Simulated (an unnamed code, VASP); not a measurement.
**One calculation of CsGeBr3, two programs**

INCAR

```
ALGO     = Normal         # electronic algorithm
EDIFF    = 1E-6           # SCF threshold, eV
ENCUT    = 520            # plane-wave cutoff, eV
GGA      = CA             # functional
ISIF     = 2              # what is computed and relaxed
ISMEAR   = 0              # smearing method
LASPH    = True           # aspherical terms in the spheres
LCHARG   = False          # write CHGCAR
LREAL    = False          # projectors in reciprocal space
LWAVE    = False          # write WAVECAR
NBANDS   = 30             # bands
NELM     = 60             # most SCF steps
PREC     = Accurate       # precision mode
SIGMA    = 0.05           # smearing width, eV
```

Contents of KPOINTS:

```
k-points
0
Gamma
  6 6 6
```

POSCAR

```
CsGeBr3
1.0
    5.0906609688      0.0000000000      0.0000000000
    0.0000000000      5.0906609688      0.0000000000
    0.0000000000      0.0000000000      5.5333271400
Cs Ge Br
1 1 3
Direct
    0.0000000000      0.0000000000      0.0000000000
    0.5000000000      0.5000000000      0.5000000000
    0.5000000000      0.5000000000      0.0000000000
    0.5000000000      0.0000000000      0.5000000000
    0.0000000000      0.5000000000      0.5000000000
```

Input for the unnamed code:

```yaml
crystal:
  lattice:
    - [5.0906609688, 0.0, 0.0]
    - [0.0, 5.0906609688, 0.0]
    - [0.0, 0.0, 5.53332714]
  atoms:
    - { symbol: Cs, position: [0.0, 0.0, 0.0] }
    - { symbol: Ge, position: [0.5, 0.5, 0.5] }
    - { symbol: Br, position: [0.5, 0.5, 0.0] }
    - { symbol: Br, position: [0.5, 0.0, 0.5] }
    - { symbol: Br, position: [0.0, 0.5, 0.5] }
basis:
  ecutwfc: 420
kpoints:
  mp_grid: { grid: [6, 6, 6] }
hamiltonian:
  xc: lda
scf:
  occupations: { method: gaussian, width: 0.05 }
output:
  forces: true
  stress: true
  eigenvalues: true
```

Change from the starting cell: strain -0.080 along x and y, +0.000 along z, atoms carried along.

Alike in both runs: task single point; functional LDA; k mesh 6 × 6 × 6; occupations gaussian, width 0.05 eV; no spin polarisation.

|  | VASP | unnamed code |
| --- | --- | --- |
| version | VASP 6.6.1 | unnamed code |
| potentials or method | VASP PAW LDA potentials, release 64 (Cs_sv, Ge_d, Br) | scalar-relativistic, plane waves, PAW |
| plane-wave cutoff (eV) | 520 | 420 |
| valence electrons in the cell | 44 | 44 |

```tsv
	VASP	unnamed code	unnamed code less VASP
gap on the k mesh at the Fermi level (eV)	0.09	0.10	+0.017
least direct gap on the mesh (eV)	0.37	0.39	+0.017
pressure (GPa)	3.8	3.7	-0.10
traceless stress, the component that is largest in VASP (GPa)	-4.12	-4.09	+0.027
```

LDA's correlation is that of Perdew and Zunger in VASP and of Perdew and Wang (1992) in the unnamed code.

Spin-orbit coupling is off throughout.
